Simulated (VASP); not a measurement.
# TiAl16Cl4 in VASP: a series of runs, part 2 of 2

VASP 6.6.1.

### 3 Single point, PBE+D3(BJ)

Input file INCAR:

```
  ALGO = Normal
  DIPOL = 0.5 0.5 0.477
  EDIFF = 1E-6
  ENCUT = 400
  GGA = PE
  GGA_COMPAT = False
  IDIPOL = 3
  ISIF = 2
  ISMEAR = 0
  IVDW = 12
  LASPH = True
  LCHARG = True
  LDIPOL = True
  LELF = True
  LREAL = False
  LVACPOTAV = True
  LVHAR = True
  LWAVE = False
  NBANDS = 60
  NELM = 120
  NELMDL = -8
  PREC = Accurate
  SIGMA = 0.1
```

Input file KPOINTS:

```
k-points
0
Gamma
  5 5 1
```

Input file POSCAR:

```
TiAl16Cl4
1.0
    5.6324246406      0.0000000000      0.0000000000
    0.0000000000      5.6324246406      0.0000000000
    0.0000000000      0.0000000000     27.8996923993
Al Cl Ti
16 4 1
Direct
    0.2500000000      0.2500000000      0.3046628571
    0.2500000000      0.7500000000      0.3046628571
    0.7500000000      0.2500000000      0.3046628571
    0.7500000000      0.7500000000      0.3046628571
    0.5000000000      0.5000000000      0.3760386559
    0.5000000000      0.0000000000      0.3760386559
    0.0000000000      0.5000000000      0.3760386559
    0.0000000000      0.0000000000      0.3760386559
    0.7501031805      0.7501775519      0.4503377837
    0.7504807501      0.2500634500      0.4505985576
    0.2507127995      0.7499653265      0.4503622634
    0.2502409825      0.2501855545      0.4506347387
    0.0018715607     -0.0006184950      0.5247626147
   -0.0006462306      0.5016218450      0.5246436067
    0.5061874531     -0.0007216730      0.5242409608
    0.4954606429      0.5008852081      0.5243685661
   -0.2150925285      0.4785317256      0.6343733261
    0.2330727748      0.4716415711      0.7256111782
   -0.2317475510      0.0240537909      0.7257759781
    0.2072809731      0.0247576258      0.6330787700
   -0.0020603927      0.2502645014      0.6821344975
```

Potentials or basis: VASP PAW PBE potentials, release 64 (Al, Cl, Ti_sv).

Run with:

```bash
cat potpaw_PBE.64/Al/POTCAR potpaw_PBE.64/Cl/POTCAR potpaw_PBE.64/Ti_sv/POTCAR > POTCAR
mpirun -np 1 vasp_std > vasp.out
```

OUTCAR:

```text
EDIFF = 1E-6
   ENCUT = 400
   GGA = PE
   ISIF = 2
   ISMEAR = 0
   IVDW = 12
   LASPH = True
   LREAL = False
   NELM = 120
   NELMDL = -8
   PREC = Accurate
 IVDW          = 12

 ion  position               nearest neighbor table
   1  0.250  0.250  0.305-   2 2.82   3 2.82   2 2.82   3 2.82   7 2.82   8 2.82   5 2.82   6 2.82

   2  0.250  0.750  0.305-   1 2.82   4 2.82   1 2.82   4 2.82   7 2.82   8 2.82   5 2.82   6 2.82

   3  0.750  0.250  0.305-   1 2.82   4 2.82   4 2.82   1 2.82   7 2.82   8 2.82   5 2.82   6 2.82
[... 27 lines left out ...]
  17  0.785  0.479  0.634-  21 2.21
  18  0.233  0.472  0.726-  21 2.19
  19  0.768  0.024  0.726-  21 2.19
  20  0.207  0.025  0.633-  21 2.21
  21  0.998  0.250  0.682-  19 2.19  18 2.19  17 2.21  20 2.21

  LATTYP: Found a simple tetragonal cell.
 ALAT       =     5.6324246406
 C/A-ratio  =     4.9534071345

  Lattice vectors:

 A1 = (   5.6324246406,   0.0000000000,   0.0000000000)
 A2 = (   0.0000000000,   5.6324246406,   0.0000000000)
 A3 = (   0.0000000000,   0.0000000000,  27.8996923993)

Analysis of symmetry for initial positions (statically):
[... 212 lines left out ...]
  band No.  band energies     occupation
      1     -58.5875      2.00000
      2     -34.9073      2.00000
      3     -34.8513      2.00000
      4     -34.8378      2.00000
      5     -16.0252      2.00000
      6     -15.7224      2.00000
[... 756 lines left out ...]
     55       2.2357      0.00000
     56       2.3373      0.00000
 [bands above 56 left out]

------------------------ aborting loop because EDIFF is reached ----------------------------------------

 Edisp (eV)   -4.85781

 E8    (eV) :    -2.1746

  FORCE on cell =-STRESS in cart. coord.  units (eV):
  Direction    XX          YY          ZZ          XY          YZ          ZX
  --------------------------------------------------------------------------------------
  -------------------------------------------------------------------------------------
  Total      -8.52024    -8.95433     1.75298     0.05766    -0.01078    -0.04298
  in kB     -15.42311   -16.20889     3.17320     0.10437    -0.01952    -0.07780
  external pressure =       -9.49 kB  Pullay stress =        0.00 kB

 VOLUME and BASIS-vectors are now :
 -----------------------------------------------------------------------------
  energy-cutoff  :      400.00
  volume of cell :      885.10
      direct lattice vectors                 reciprocal lattice vectors
     5.632424641  0.000000000  0.000000000     0.177543432  0.000000000  0.000000000
     0.000000000  5.632424641  0.000000000     0.000000000  0.177543432  0.000000000
     0.000000000  0.000000000 27.899692399     0.000000000  0.000000000  0.035842689

 POSITION                                       TOTAL-FORCE (eV/Angst)
 -----------------------------------------------------------------------------------
      1.40811      1.40811      8.50000        -0.011598      0.024034     -0.244921
      1.40811      4.22432      8.50000         0.012625     -0.022398     -0.251877
      4.22432      1.40811      8.50000         0.012405     -0.023892     -0.245629
      4.22432      4.22432      8.50000        -0.012613      0.022815     -0.250020
      2.81621      2.81621     10.49136        -0.003771      0.000420      0.249093
      2.81621      0.00000     10.49136         0.005836      0.000633      0.247771
[... 13 lines left out ...]
      1.16749      0.13945     17.66270         0.003524      0.003186      0.003600
      5.62082      1.40960     19.03134         0.010627     -0.013455      0.009527
 -----------------------------------------------------------------------------------
    total drift:                               -0.001089     -0.000107     -0.000549

  FREE ENERGIE OF THE ION-ELECTRON SYSTEM (eV)
  ---------------------------------------------------
  free  energy   TOTEN  =       -84.1469978425 eV

  energy  without entropy=      -84.0888350629  energy(sigma->0) =      -84.11791645

 vacuum level on the upper side and lower side of the slab         5.185         4.649
```

stdout:

```text
POSCAR found type information on POSCAR AlClTi
 POSCAR found :  3 types and      21 ions
 scaLAPACK will be used
 -----------------------------------------------------------------------------
|                                                                             |
[... 26 lines left out ...]
|     field-free region was found. Please increase the size of  your cell     |
|     in the dimension of the dipole correction to obtain accurate            |
|     workfunction values.                                                    |
|                                                                             |
 -----------------------------------------------------------------------------
```

Wall time 39 min (1 thread of Oxide Virtual Turin-like, shared host); peak memory 0.84 GiB.

Results:

- Free energy: -84.1470 eV
- Largest force: 0.253 eV/Å
- Band gap on the k mesh: zero (bands 44 and 45 overlap by 0.76 eV)
- Dispersion energy per atom: -0.231 eV

Forces in eV/Å, atoms in the order of the input:
```
Al  -0.012  0.024 -0.245
Al   0.013 -0.022 -0.252
Al   0.012 -0.024 -0.246
Al  -0.013  0.023 -0.250
Al  -0.004  0.000  0.249
Al   0.006  0.001  0.248
Al   0.016 -0.004  0.247
Al  -0.013  0.004  0.250
Al   0.001  0.000 -0.001
Al   0.002  0.000 -0.001
Al   0.000  0.001 -0.001
Al  -0.002  0.000 -0.001
Al   0.001  0.003  0.002
Al   0.000 -0.004  0.003
Al   0.007 -0.003 -0.001
Al  -0.011  0.003 -0.005
Cl  -0.008 -0.001 -0.008
Cl   0.002 -0.002 -0.002
Cl  -0.012  0.011 -0.001
Cl   0.004  0.003  0.004
Ti   0.011 -0.013  0.010
```
